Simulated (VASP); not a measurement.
A run of VASP 6.6.1:

POSCAR

```
Pt3Rh
1.0
    3.8732000000     -0.0237600000     -0.0581100000
   -0.0237600000      4.0435800000      0.0412100000
   -0.0581100000      0.0412100000      3.7718400000
Rh Pt
1 3
Direct
    0.4941400000      0.4967000000      0.4973500000
    0.4967900000      0.9924000000      0.9923900000
    0.0027800000      0.5037400000      0.9949300000
    0.0018400000      0.9999200000      0.5026700000
```

INCAR.step1

```
PREC = Accurate ; ENCUT = 520
ISMEAR = -1 ; SIGMA = 0.05
LREAL = False ; LASPH = True
NELM = 100 ; NBANDS = 30
GGA = PE ; ALGO = Normal
EDIFF = 1E-4 ; LWAVE = True
LCHARG = False
```

INCAR.step2

```
PREC = Accurate ; ENCUT = 520
EDIFF = 1E-6 ; ISMEAR = -1
SIGMA = 0.05 ; LREAL = False
LASPH = True ; NELM = 100
ALGO = Normal ; ISIF = 2
LWAVE = False ; LCHARG = False
METAGGA = R2SCAN ; LMIXTAU = True
NBANDS = 30 ; ISTART = 1
```

File KPOINTS:

```
regular mesh
0
Gamma
  4 4 4
```

Potentials or basis: VASP PAW PBE potentials, release 64 (Rh_pv, Pt).

Launch:

```sh
$ cat potpaw_PBE.64/Rh_pv/POTCAR potpaw_PBE.64/Pt/POTCAR > POTCAR
$ cp INCAR.step1 INCAR
$ mpirun -np 1 vasp_std > vasp.out
$ cp INCAR.step2 INCAR
$ mpirun -np 1 vasp_std > vasp.out
```

Hardware: 1 thread of Intel(R) Xeon(R) 6975P-C (Granite Rapids), on a shared host.

Problem. How long does it take, and how much memory?

Solution. Wall time 110 s on 1 thread of Intel(R) Xeon(R) 6975P-C (Granite Rapids), on a shared host, peak memory 0.2 GiB. Counts: k points 36.
